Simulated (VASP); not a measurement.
# Na3Cd (Fm-3m) in VASP: a series of runs

Runs on Na3Cd. Level: LDA. Tasks: single point.

All numbers are computed with VASP 6.6.1; they aren't measurements. Logs are shortened: lines on timing, memory, paths and dates and some standing lists are left out, and cuts for length are marked.

## 1. The cell of the first run

It takes space group Fm-3m (No. 225, cubic). The conventional cell has a = 7.752 Å, b = 7.752 Å, c = 7.752 Å, α = 90.00°, β = 90.00°, γ = 90.00°. Na (site symmetry -43m) has 10 Na at 3.36 to 3.88 Å and 4 Cd at 3.36 Å within 4.4 Å. Na (site symmetry m-3m) has 8 Na at 3.36 Å and 6 Cd at 3.88 Å within 4.4 Å. Within 4.4 Å of Cd (site symmetry m-3m) lie 14 Na at 3.36 to 3.88 Å.

## 2. Single point, LDA

INCAR reads:

```
PREC = Accurate ; ENCUT = 500
EDIFF = 1E-6 ; ISMEAR = -1
SIGMA = 0.1 ; LREAL = False
LASPH = True ; NELM = 120
ALGO = Normal ; ISIF = 2
LWAVE = False ; LCHARG = True
GGA = CA ; LELF = True
LVHAR = True ; NBANDS = 24
GGA_COMPAT = False
```

KPOINTS reads:

```
Automatic mesh
0
Gamma
  5 5 5
```

POSCAR reads:

```
Na3Cd
1.0
    0.0000000000      3.8762420000      3.8762420000
    3.8762420000      0.0000000000      3.8762420000
    3.8762420000      3.8762420000      0.0000000000
Na Cd
3 1
Direct
    0.2500000000      0.2500000000      0.2500000000
    0.7500000000      0.7500000000      0.7500000000
    0.5000000000      0.5000000000      0.5000000000
    0.0000000000      0.0000000000      0.0000000000
```

Potentials or basis: VASP PAW LDA potentials, release 64 (Na_pv, Cd).

On the command line:

```bash
$ cat potpaw_LDA.64/Na_pv/POTCAR potpaw_LDA.64/Cd/POTCAR > POTCAR
$ mpirun -np 1 vasp_std > vasp.out
```

OUTCAR:

```text
PREC = Accurate
   ENCUT = 500
   EDIFF = 1E-6
   ISMEAR = -1
   LREAL = False
   LASPH = True
   NELM = 120
   ISIF = 2
   GGA = CA

 ion  position               nearest neighbor table
   1  0.250  0.250  0.250-
   2  0.750  0.750  0.750-
   3  0.500  0.500  0.500-
   4  0.000  0.000  0.000-

  LATTYP: Found a face centered cubic cell.
 ALAT       =     7.7524840000

  Lattice vectors:

 A1 = (   0.0000000000,   3.8762420000,   3.8762420000)
 A2 = (   3.8762420000,   0.0000000000,   3.8762420000)
 A3 = (   3.8762420000,   3.8762420000,   0.0000000000)

Analysis of symmetry for initial positions (statically):
=====================================================================
 Subroutine PRICEL returns:
 Original cell was already a primitive cell.

 Routine SETGRP: Setting up the symmetry group for a
 face centered cubic supercell.

 Subroutine GETGRP returns: Found 48 space group operations
 (whereof 48 operations were pure point group operations)
 out of a pool of 48 trial point group operations.

The static configuration has the point symmetry O_h .

Analysis of symmetry for dynamics (positions and initial velocities):
=====================================================================
 Subroutine PRICEL returns:
 Original cell was already a primitive cell.

 Routine SETGRP: Setting up the symmetry group for a
 face centered cubic supercell.

 Subroutine GETGRP returns: Found 48 space group operations
 (whereof 48 operations were pure point group operations)
 out of a pool of 48 trial point group operations.

The dynamic configuration has the point symmetry O_h .

 Subroutine INISYM returns: Found 48 space group operations
 (whereof 48 operations are pure point group operations),
 and found     1 'primitive' translations

----------------------------------------------------------------------------------------

                                     Primitive cell

  volume of cell :     116.4830

  direct lattice vectors                    reciprocal lattice vectors
     0.000000000  3.876242000  3.876242000    -0.128990914  0.128990914  0.128990914
     3.876242000  0.000000000  3.876242000     0.128990914 -0.128990914  0.128990914
     3.876242000  3.876242000  0.000000000     0.128990914  0.128990914 -0.128990914

  length of vectors
     5.481834007  5.481834007  5.481834007     0.223418817  0.223418817  0.223418817

  position of ions in fractional coordinates (direct lattice)
     0.250000000  0.250000000  0.250000000
     0.750000000  0.750000000  0.750000000
     0.500000000  0.500000000  0.500000000
     0.000000000  0.000000000  0.000000000

  ion indices of the primitive-cell ions
   primitive index   ion index
                 1           1
                 2           2
                 3           3
                 4           4

----------------------------------------------------------------------------------------

 KPOINTS: Automatic mesh

Automatic generation of k-mesh.
 Grid dimensions read from file:
 generate k-points for:    5    5    5

 Generating k-lattice:

  Cartesian coordinates                     Fractional coordinates (reciprocal lattice)
    -0.025798183  0.025798183  0.025798183     0.200000000  0.000000000  0.000000000
     0.025798183 -0.025798183  0.025798183     0.000000000  0.200000000  0.000000000
     0.025798183  0.025798183 -0.025798183     0.000000000  0.000000000  0.200000000

  Length of vectors
     0.044683763  0.044683763  0.044683763

  Shift w.r.t. Gamma in fractional coordinates (k-lattice)
     0.000000000  0.000000000  0.000000000

 Subroutine IBZKPT returns following result:
 ===========================================

 Found     10 irreducible k-points:

 Following reciprocal coordinates:
            Coordinates               Weight
  0.000000  0.000000  0.000000      1.000000
  0.200000  0.000000  0.000000      8.000000
  0.400000  0.000000  0.000000      8.000000
  0.200000  0.200000  0.000000      6.000000
  0.400000  0.200000  0.000000     24.000000
 -0.400000  0.200000  0.000000     24.000000
 -0.200000  0.200000  0.000000     12.000000
  0.400000  0.400000  0.000000      6.000000
 -0.400000  0.400000  0.000000     12.000000
 -0.400000  0.400000  0.200000     24.000000
   k-points           NKPTS =     10   k-points in BZ     NKDIM =     10   number of bands    NBANDS=     24
   number of dos      NEDOS =    301   number of ions     NIONS =      4
   total plane-waves  NPLWV =  64000
   dimension x,y,z NGX =    40 NGY =   40 NGZ =   40
   dimension x,y,z NGXF=    80 NGYF=   80 NGZF=   80
   ions per type =               3   1
   NGX,Y,Z   is equivalent  to a cutoff of  12.13, 12.13, 12.13 a.u.
   NGXF,Y,Z  is equivalent  to a cutoff of  24.26, 24.26, 24.26 a.u.
 SYSTEM =  unknown system
   PREC   = accura    normal or accurate (medium, high low for compatibility)
   ISTART =      0    job   : 0-new  1-cont  2-samecut
   ICHARG =      2    charge: 1-file 2-atom 10-const
   ISPIN  =      1    spin polarized calculation?
   LNONCOLLINEAR =      F non collinear calculations
   LSORBIT =      F    spin-orbit coupling
   LASPH  =      T    aspherical Exc in radial PAW
   ENCUT  =  500.0 eV  36.75 Ry    6.06 a.u.   9.99  9.99  9.99*2*pi/ulx,y,z
   NELM   =    120;   NELMIN=  2; NELMDL= -5     # of ELM steps
   EDIFF  = 0.1E-05   stopping-criterion for ELM
   LREAL  =      F    real-space projection
   EDIFFG = 0.1E-04   stopping-criterion for IOM
   NSW    =      0    number of steps for IOM
   IBRION =     -1    ionic relax: 0-MD 1-quasi-New 2-CG
   NFREE  =      0    steps in history (QN), initial steepest desc. (CG)
   ISIF   =      2    stress and relaxation
   ISYM   =      2    0-nonsym 1-usesym 2-fastsym
   POTIM  = 0.5000    time-step for ionic-motion
   TEBEG  =    0.0;   TEEND  =   0.0 temperature during run
   PSTRESS=    0.0 pullay stress
   NELECT =      33.0000    total number of electrons
   NUPDOWN=      -1.0000    fix difference up-down
   EMIN   =  10.00;   EMAX   =-10.00  energy-range for DOS
   EFERMI =   0.00;   METHOD = LEGACY
   ISMEAR =    -1;   SIGMA  =   0.10  broadening in eV -4-tet -1-fermi 0-gaus
   EFERMI_NEDOS =   21; number of points for ismear=-14 and -15
   IALGO  =     38    algorithm
   IMIX   =      4    mixing-type and parameters
     AMIX     =   0.40;   BMIX     =  1.00
     AMIX_MAG =   1.60;   BMIX_MAG =  1.00
  volume/ion in A,a.u.               =      29.12       196.52
  Fermi-wavevector in a.u.,A,eV,Ry     =   1.075207  2.031846 15.729277  1.156069
  Thomas-Fermi vector in A             =   2.211057
   LORBIT       =      0    0 simple, 1 ext, 2 COOP (PROOUT), +10 PAW based schemes
   GGA     = CA    functional components
   LHFCALC =     F    Hartree Fock is set to
   AEXX    =    0.0000 exact exchange contribution
   IVDW    =     0    specifies the selected vdW correction
   LEPSILON=     F    determine dielectric tensor
   LRPA    =     F    only Hartree local field effects (RPA)
 non-spin polarized calculation
  energy-cutoff  :      500.00
  volume of cell :      116.48
 maximum number of plane-waves:      2964
   NGX = 19   NGY = 19   NGZ = 19

 number of electron      32.9999992 magnetization

 Free energy of the ion-electron system (eV)
  ---------------------------------------------------
  ext. energy  EPLUGINS =         0.00000000
  ---------------------------------------------------
  free energy    TOTEN  =        -5.95429755 eV

  energy without entropy =       -5.88486281  energy(sigma->0) =       -5.91958018

 E-fermi :   0.7945     XC(G=0):  -8.0344

 val. band max:        0.6966601137   @ k =  -0.4000   0.2000   0.0000
 cond. band min:       0.8164732809   @ k =   0.2000   0.0000   0.0000
 fundamental gap:      0.1198131672
 Fermi energy:         0.7945380116

 k-point     1 :       0.0000    0.0000    0.0000
  band No.  band energies     occupation
      1     -24.0978      2.00000
      2     -24.0978      2.00000
      3     -24.0978      2.00000
      4     -23.7955      2.00000
      5     -23.7955      2.00000
      6     -23.7955      2.00000
[... 16 lines left out ...]
     23       6.1670      0.00000
     24       6.1670      0.00000

 k-point     2 :       0.2000    0.0000    0.0000
  band No.  band energies     occupation
      1     -24.0981      2.00000
      2     -24.0981      2.00000
      3     -24.0979      2.00000
      4     -23.7942      2.00000
      5     -23.7942      2.00000
      6     -23.7937      2.00000
[... 16 lines left out ...]
     23       5.3203      0.00000
     24       5.5691      0.00000

 k-point     3 :       0.4000    0.0000    0.0000
  band No.  band energies     occupation
      1     -24.0985      2.00000
      2     -24.0985      2.00000
      3     -24.0981      2.00000
      4     -23.7911      2.00000
      5     -23.7911      2.00000
      6     -23.7909      2.00000
[... 16 lines left out ...]
     23       6.8533      0.00000
     24       6.8533      0.00000

 k-point     4 :       0.2000    0.2000    0.0000
  band No.  band energies     occupation
      1     -24.0984      2.00000
      2     -24.0984      2.00000
      3     -24.0976      2.00000
      4     -23.7951      2.00000
      5     -23.7951      2.00000
      6     -23.7908      2.00000
[... 16 lines left out ...]
     23       5.9018      0.00000
     24       6.6701      0.00000

 k-point     5 :       0.4000    0.2000    0.0000
  band No.  band energies     occupation
      1     -24.0988      2.00000
      2     -24.0987      2.00000
      3     -24.0976      2.00000
      4     -23.7940      2.00000
      5     -23.7936      2.00000
      6     -23.7928      2.00000
[... 16 lines left out ...]
     23       6.5038      0.00000
     24       7.6103      0.00000

 k-point     6 :      -0.4000    0.2000    0.0000
  band No.  band energies     occupation
      1     -24.0988      2.00000
      2     -24.0986      2.00000
      3     -24.0981      2.00000
      4     -23.7952      2.00000
      5     -23.7921      2.00000
      6     -23.7905      2.00000
[... 16 lines left out ...]
     23       6.5736      0.00000
     24       6.6221      0.00000

 k-point     7 :      -0.2000    0.2000    0.0000
  band No.  band energies     occupation
      1     -24.0984      2.00000
      2     -24.0983      2.00000
      3     -24.0981      2.00000
      4     -23.7953      2.00000
      5     -23.7912      2.00000
      6     -23.7902      2.00000
[... 16 lines left out ...]
     23       5.4077      0.00000
     24       6.8752      0.00000

 k-point     8 :       0.4000    0.4000    0.0000
  band No.  band energies     occupation
      1     -24.0993      2.00000
      2     -24.0993      2.00000
      3     -24.0970      2.00000
      4     -23.7973      2.00000
      5     -23.7943      2.00000
      6     -23.7943      2.00000
[... 16 lines left out ...]
     23       7.8369      0.00000
     24       8.1929      0.00000

 k-point     9 :      -0.4000    0.4000    0.0000
  band No.  band energies     occupation
      1     -24.0993      2.00000
      2     -24.0992      2.00000
      3     -24.0974      2.00000
      4     -23.7982      2.00000
      5     -23.7937      2.00000
      6     -23.7931      2.00000
[... 16 lines left out ...]
     23       7.1457      0.00000
     24       7.8737      0.00000

 k-point    10 :      -0.4000    0.4000    0.2000
  band No.  band energies     occupation
      1     -24.0993      2.00000
      2     -24.0985      2.00000
      3     -24.0978      2.00000
      4     -23.7968      2.00000
      5     -23.7947      2.00000
      6     -23.7904      2.00000
[... 16 lines left out ...]
     23       7.3488      0.00000
     24       7.6108      0.00000

------------------------ aborting loop because EDIFF is reached ----------------------------------------

  FORCE on cell =-STRESS in cart. coord.  units (eV):
  Direction    XX          YY          ZZ          XY          YZ          ZX
  --------------------------------------------------------------------------------------
  -------------------------------------------------------------------------------------
  Total       -0.9517664     -0.9517664     -0.9517664     -0.0000000     -0.0000000      0.0000000
  in kB      -13.0911657    -13.0911657    -13.0911657     -0.0000000     -0.0000000      0.0000000
  external PRESSURE =     -13.0911657 kB  Pullay stress =       0.0000000 kB

 VOLUME and BASIS-vectors are now :
 -----------------------------------------------------------------------------
  energy-cutoff  :      500.00
  volume of cell :      116.48
      direct lattice vectors                 reciprocal lattice vectors
     0.000000000  3.876242000  3.876242000    -0.128990914  0.128990914  0.128990914
     3.876242000  0.000000000  3.876242000     0.128990914 -0.128990914  0.128990914
     3.876242000  3.876242000  0.000000000     0.128990914  0.128990914 -0.128990914

 POSITION                                       TOTAL-FORCE (eV/Angst)
 -----------------------------------------------------------------------------------
      1.93812      1.93812      1.93812        -0.000000     -0.000000     -0.000000
      5.81436      5.81436      5.81436         0.000000      0.000000      0.000000
      3.87624      3.87624      3.87624        -0.000000      0.000000      0.000000
      0.00000      0.00000      0.00000        -0.000000      0.000000      0.000000
 -----------------------------------------------------------------------------------
    total drift:                               -0.000000      0.000000      0.000000

  FREE ENERGIE OF THE ION-ELECTRON SYSTEM (eV)
  ---------------------------------------------------
  free  energy   TOTEN  =        -5.9542975541 eV

  energy  without entropy=       -5.8848628124  energy(sigma->0) =       -5.91958018
```

Run time: 34 s. Hardware: 1 thread of Intel Xeon 8481C, shared host; peak memory 0.2 GiB.

Results:

```
Free energy            : -5.9543 eV
Pressure               : -1.3 GPa
Band gap on the k mesh : zero (an odd number of electrons rules out a gap without spin polarisation)
```

## 3. Single point, LDA

This run uses another cell than the first one, of 27.37 Å³/atom.

INCAR reads:

```
SYSTEM = Na3Cd
PREC = Accurate ; ENCUT = 500
EDIFF = 1E-6 ; ISMEAR = -1
SIGMA = 0.1 ; LREAL = .FALSE.
LASPH = .TRUE. ; NELM = 120
ALGO = Normal ; ISIF = 2
LWAVE = .FALSE. ; LCHARG = .FALSE.
GGA = CA ; NBANDS = 24
GGA_COMPAT = .FALSE.
```

KPOINTS reads:

```
Automatic mesh
0
G
  5 5 5
  0 0 0
```

POSCAR reads:

```
Na3Cd
1.0
    0.0000000000      3.7971128172      3.7971128172
    3.7971128172      0.0000000000      3.7971128172
    3.7971128172      3.7971128172      0.0000000000
Na Cd
3 1
Direct
    0.2500000000      0.2500000000      0.2500000000
    0.7500000000      0.7500000000      0.7500000000
    0.5000000000      0.5000000000      0.5000000000
    0.0000000000      0.0000000000      0.0000000000
```

Potentials or basis: VASP PAW LDA potentials, release 64 (Na_pv, Cd).

On the command line:

```bash
$ cat potpaw_LDA.64/Na_pv/POTCAR potpaw_LDA.64/Cd/POTCAR > POTCAR
$ mpirun -np 1 vasp_std > vasp.out
```

It took 27 s on 1 thread of Intel Xeon 8481C, shared host; peak memory 0.2 GiB.

The run converged. Its results:

```
Free energy            : -5.9952 eV
Pressure               : -0.6 GPa
Band gap on the k mesh : zero (an odd number of electrons rules out a gap without spin polarisation)
```

Levels at points of the mesh, in eV from the Fermi level:
| k point | band 14 | band 15 | band 16 | band 17 | band 18 | band 19 |
| --- | --- | --- | --- | --- | --- | --- |
| (0.00, 0.00, 0.00) | -8.60 | -5.16 | 2.04 | 2.04 | 2.04 | 2.72 |

## 4. Single point, LDA

This run uses another cell than the first one, of 30.29 Å³/atom.

INCAR reads:

```
SYSTEM = Na3Cd
ALGO = Normal
EDIFF = 1E-6
ENCUT = 500
GGA = CA
GGA_COMPAT = .False.
ISIF = 2
ISMEAR = -1
LASPH = .True.
LCHARG = .True.
LELF = .True.
LREAL = .False.
LVHAR = .True.
LWAVE = .False.
NBANDS = 24
NELM = 120
PREC = Accurate
SIGMA = 0.1
```

KPOINTS reads:

```
k-points
0
Gamma
  5 5 5
  0 0 0
```

POSCAR reads:

```
Na3Cd
1.0
    0.0000000000      3.9272510338      3.9272510338
    3.9272510338      0.0000000000      3.9272510338
    3.9272510338      3.9272510338      0.0000000000
Na Cd
3 1
Direct
    0.2500000000      0.2500000000      0.2500000000
    0.7500000000      0.7500000000      0.7500000000
    0.5000000000      0.5000000000      0.5000000000
    0.0000000000      0.0000000000      0.0000000000
```

On the command line:

```bash
$ cat potpaw_LDA.64/Na_pv/POTCAR potpaw_LDA.64/Cd/POTCAR > POTCAR
$ mpirun -np 1 vasp_std > vasp.out
```

Wall time 26 s (1 thread of Intel Xeon 8481C, shared host); peak memory 0.21 GiB.

Results (log left out):

- Free energy: -5.9115 eV
- Pressure: -1.7 GPa
- Band gap on the k mesh: zero (an odd number of electrons rules out a gap without spin polarisation)

Levels at points of the mesh, in eV from the Fermi level:
| k point | band 14 | band 15 | band 16 | band 17 | band 18 | band 19 |
| --- | --- | --- | --- | --- | --- | --- |
| (0.00, 0.00, 0.00) | -8.53 | -4.86 | 1.97 | 1.97 | 1.97 | 2.21 |

## 5. Single point, LDA

This run uses another cell than the first one, of 27.96 Å³/atom.

INCAR reads:

```
PREC = Accurate
ENCUT = 500
EDIFF = 1E-6
ISMEAR = -1
SIGMA = 0.1
LREAL = F
LASPH = T
NELM = 120
ALGO = Normal
ISIF = 2
LWAVE = F
LCHARG = F
NBANDS = 24
GGA_COMPAT = F
```

KPOINTS reads:

```
regular mesh
0
Gamma
  5 5 5
```

POSCAR reads:

```
Na3Cd
1.0
    0.0000000000      3.8238539294      3.8238539294
    3.8238539294      0.0000000000      3.8238539294
    3.8238539294      3.8238539294      0.0000000000
Na Cd
3 1
Direct
    0.2500000000      0.2500000000      0.2500000000
    0.7500000000      0.7500000000      0.7500000000
    0.5000000000      0.5000000000      0.5000000000
    0.0000000000      0.0000000000      0.0000000000
```

Potentials or basis: VASP PAW LDA potentials, release 64 (Na_pv, Cd).

On the command line:

```bash
$ cat potpaw_LDA.64/Na_pv/POTCAR potpaw_LDA.64/Cd/POTCAR > POTCAR
$ mpirun -np 1 vasp_std > vasp.out
```

OUTCAR:

```text
PREC = Accurate
   ENCUT = 500
   EDIFF = 1E-6
   ISMEAR = -1
   LREAL = F
   LASPH = T
   NELM = 120
   ISIF = 2

 ion  position               nearest neighbor table
   1  0.250  0.250  0.250-
   2  0.750  0.750  0.750-
   3  0.500  0.500  0.500-
   4  0.000  0.000  0.000-

  LATTYP: Found a face centered cubic cell.
[... 448 lines left out ...]

  FORCE on cell =-STRESS in cart. coord.  units (eV):
  Direction    XX          YY          ZZ          XY          YZ          ZX
  --------------------------------------------------------------------------------------
  -------------------------------------------------------------------------------------
  Total       -0.5924484     -0.5924484     -0.5924484     -0.0000000      0.0000000     -0.0000000
  in kB       -8.4884273     -8.4884273     -8.4884273     -0.0000000      0.0000000     -0.0000000
  external PRESSURE =      -8.4884273 kB  Pullay stress =       0.0000000 kB

 VOLUME and BASIS-vectors are now :
 -----------------------------------------------------------------------------
  energy-cutoff  :      500.00
  volume of cell :      111.82
      direct lattice vectors                 reciprocal lattice vectors
     0.000000000  3.823853929  3.823853929    -0.130758133  0.130758133  0.130758133
     3.823853929  0.000000000  3.823853929     0.130758133 -0.130758133  0.130758133
     3.823853929  3.823853929  0.000000000     0.130758133  0.130758133 -0.130758133

 POSITION                                       TOTAL-FORCE (eV/Angst)
 -----------------------------------------------------------------------------------
      1.91193      1.91193      1.91193         0.000000      0.000000      0.000000
      5.73578      5.73578      5.73578        -0.000000     -0.000000     -0.000000
      3.82385      3.82385      3.82385         0.000000      0.000000     -0.000000
      0.00000      0.00000      0.00000         0.000000      0.000000     -0.000000
 -----------------------------------------------------------------------------------
    total drift:                               -0.000000      0.000000      0.000000

  FREE ENERGIE OF THE ION-ELECTRON SYSTEM (eV)
  ---------------------------------------------------
  free  energy   TOTEN  =        -5.9852399390 eV

  energy  without entropy=       -5.9170843201  energy(sigma->0) =       -5.95116213
```

Wall time 20 s (1 thread of Intel Xeon 8481C, shared host); peak memory 0.2 GiB.

Results:

```yaml
Free_energy: -5.9852 eV
Pressure: -0.8 GPa
Band_gap_on_the_k_mesh: zero (an odd number of electrons rules out a gap without spin polarisation)
```

[end of part 1 of 2]

The gap in the log of VASP goes by the Fermi energy; the results here count the filled bands.